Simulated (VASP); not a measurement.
Set up this calculation in VASP 6.6.1, as the native input.

* Task: single point
* Functional: PBE
* Potentials or basis: VASP PAW PBE potentials, release 64 (In_d, H)
* Cutoff: 500 eV
* k mesh: 4 × 4 × 6
* Occupations: methfessel-paxton, width 0.01 eV
* Spin: no spin polarisation
* Dipole correction: no
* Further INCAR settings: ALGO = Normal; EDIFF = 1e-06; NBANDS = 24

The structure of InH2 lies in POSCAR:

```
InH2
1.0
    4.6602890000      0.0000000000      0.0000000000
    0.0000000000      4.6602890000      0.0000000000
    0.0000000000      0.0000000000      3.1365650000
In H
2 4
Direct
    0.0000000000      0.0000000000      0.0000000000
    0.5000000000      0.5000000000      0.5000000000
    0.3053000000      0.3053000000      0.0000000000
    0.1947000000      0.8053000000      0.5000000000
    0.6947000000      0.6947000000      0.0000000000
    0.8053000000      0.1947000000      0.5000000000
```

These files were run (other wordings do the same):

INCAR

```
PREC = Accurate
ENCUT = 500
EDIFF = 1E-6
ISMEAR = 1
SIGMA = 0.01
LREAL = F
LASPH = T
NELM = 120
ALGO = Normal
ISIF = 2
LWAVE = F
LCHARG = T
GGA = PE
LELF = T
LVHAR = T
NBANDS = 24
GGA_COMPAT = F
```

KPOINTS

```
Automatic mesh
0
Gamma
  4 4 6
```

Potentials or basis: VASP PAW PBE potentials, release 64 (In_d, H).

Command:

```bash
$ cat potpaw_PBE.64/In_d/POTCAR potpaw_PBE.64/H/POTCAR > POTCAR
$ mpirun -np 1 vasp_std > vasp.out
```

Results of the run:

```
Pressure               : 13.0 GPa
Largest force          : 0.209 eV/Å
Band gap on the k mesh : zero (bands 15 and 16 overlap by 7.23 eV)
```

Caveat: the stress differs along the axes, from 9 to 20 GPa; spin-orbit coupling is left out, which moves the levels of the heavy elements.

Run time: 52 s on 1 thread of Intel(R) Xeon(R) Processor (Emerald Rapids), with other jobs on the host, peak memory 0.18 GiB.
